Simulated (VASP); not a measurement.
Wanted: the native input for a VASP 6.6.1 run.

| Quantity | Value |
| --- | --- |
| Task | single point |
| Functional | PBE |
| Potentials or basis | VASP PAW PBE potentials, release 64 (Ti_sv, Cl) |
| Cutoff | 400 eV |
| k mesh | 12 × 12 × 1 |
| Occupations | gaussian, width 0.05 eV |
| Spin | no spin polarisation |
| Dipole correction | no |
| Further INCAR settings | ALGO = Normal; EDIFF = 1e-06; NBANDS = 43; NELMDL = -8 |

The structure of TiCl3 lies in POSCAR:

```
TiCl3
1.0
    6.1530024600      0.0000000000      0.0000000000
   -3.0765012300      5.3286564400      0.0000000000
    0.0000000000      0.0000000000     15.7630414300
Ti Cl
2 6
Direct
    0.3333333300      0.6666666700      0.5000000000
    0.6666666700      0.3333333300      0.5000000000
    0.0000000000      0.6447000000      0.5876430300
    0.3553000000      0.3553000000      0.5876430300
    0.6447000000      0.0000000000      0.5876430300
    0.0000000000      0.3553000000      0.4123569700
    0.6447000000      0.6447000000      0.4123569700
    0.3553000000      0.0000000000      0.4123569700
```

One way to write it, as run:

INCAR

```
PREC = Accurate ; ENCUT = 400
EDIFF = 1E-6 ; ISMEAR = 0
SIGMA = 0.05 ; LREAL = False
LASPH = True ; NELM = 120
ALGO = Normal ; ISIF = 2
LWAVE = False ; LCHARG = False
GGA = PE ; NBANDS = 43
GGA_COMPAT = False ; NELMDL = -8
```

KPOINTS

```
Automatic mesh
0
Gamma
  12 12 1
```

Potentials or basis: VASP PAW PBE potentials, release 64 (Ti_sv, Cl).

Launch:

```bash
$ cat potpaw_PBE.64/Ti_sv/POTCAR potpaw_PBE.64/Cl/POTCAR > POTCAR
$ mpirun -np 1 vasp_std > vasp.out
```

Results of the run:

```json
{"Largest force": "0.175 eV/Å", "Band gap on the k mesh": "zero (bands 33 and 34 overlap by 0.22 eV)"}
```

Caveat: there is no dipole correction, which matters where the two faces differ; semilocal functionals often make such compounds metallic where correlation or magnetic order opens a gap, which also shifts bond lengths.

It took 13 min on 1 thread of Oxide Virtual Turin-like Processor, on a shared host, peak memory 0.52 GiB.
